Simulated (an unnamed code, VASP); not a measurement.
**One calculation of Lu3AlAs4, two programs**

The input POSCAR:

```
Lu3AlAs4
1.0
    5.6764937642      0.0000000000      0.0000000000
    0.0000000000      5.6764937642      0.0000000000
    0.0000000000      0.0000000000      5.6764937642
Al As Lu
1 4 3
Direct
    0.0000000000      0.0000000000      0.0000000000
    0.5000000000      0.5000000000      0.5000000000
    0.0000000000      0.0000000000      0.5000000000
    0.0000000000      0.5000000000      0.0000000000
    0.5000000000      0.0000000000      0.0000000000
    0.5000000000      0.5000000000      0.0000000000
    0.5000000000      0.0000000000      0.5000000000
    0.0000000000      0.5000000000      0.5000000000
```

File INCAR.step1:

```
SYSTEM = Lu3AlAs4
PREC = Accurate
ENCUT = 520
ISMEAR = -1
SIGMA = 0.02
LREAL = .FALSE.
LASPH = .TRUE.
NELM = 80
NBANDS = 59
GGA = PE
ALGO = Normal
EDIFF = 1E-4
LWAVE = .TRUE.
LCHARG = .FALSE.
```

INCAR.step2

```
SYSTEM = Lu3AlAs4
PREC = Accurate
ENCUT = 520
EDIFF = 1E-6
ISMEAR = -1
SIGMA = 0.02
LREAL = .FALSE.
LASPH = .TRUE.
NELM = 80
ALGO = Normal
ISIF = 2
LWAVE = .FALSE.
LCHARG = .FALSE.
METAGGA = R2SCAN
LMIXTAU = .TRUE.
NBANDS = 59
ISTART = 1
```

The input KPOINTS:

```
regular mesh
0
G
  4 4 4
  0 0 0
```

Input for the unnamed code:

```yaml
crystal:
  lattice:
    - [5.6764937642, 0.0, 0.0]
    - [0.0, 5.6764937642, 0.0]
    - [0.0, 0.0, 5.6764937642]
  atoms:
    - { symbol: Al, position: [0.0, 0.0, 0.0] }
    - { symbol: As, position: [0.5, 0.5, 0.5] }
    - { symbol: Lu, position: [0.5, 0.5, 0.0] }
    - { symbol: As, position: [0.0, 0.0, 0.5] }
    - { symbol: Lu, position: [0.5, 0.0, 0.5] }
    - { symbol: As, position: [0.0, 0.5, 0.0] }
    - { symbol: Lu, position: [0.0, 0.5, 0.5] }
    - { symbol: As, position: [0.5, 0.0, 0.0] }
kpoints:
  mp_grid: { grid: [4, 4, 4] }
hamiltonian:
  xc: r2scan
scf:
  occupations: { method: fermi_dirac, width: 0.02 }
  n_extra_bands: 6
output:
  forces: true
  stress: true
  eigenvalues: true
```

Alike in both runs: task single point; functional r2SCAN; k mesh 4 × 4 × 4; occupations fermi-dirac, width 0.02 eV; no spin polarisation.

|  | VASP | unnamed code |
| --- | --- | --- |
| version | VASP 6.6.1 | unnamed code |
| potentials or method | VASP PAW PBE potentials, release 64 (Al, As, Lu) | plane waves, PAW |
| plane-wave cutoff (eV) | 520 | 500 |
| valence electrons in the cell | 98 | 138 |

```csv
,VASP,unnamed code,unnamed code less VASP
pressure (GPa),-1.9,-2.3,-0.43
```

VASP's potentials were made for PBE, not for r2SCAN. VASP's potentials hold 98 valence electrons a cell and the unnamed code's 138, so a difference there can come from the potentials and not from the codes.

Spin-orbit coupling is off throughout.

Time and hardware:

- unnamed code: 16 s of wall time on 2 threads of an Arm Neoverse V1, started by `dft run input.yaml --threads 2 --pin off --max-ram 3686MiB --backend cpu --events-out ev --progress --plain --runs-dir out`.

Each run was timed once on a shared host, so it is rough. A time includes anything else that the run computed. The unnamed code was a development build.
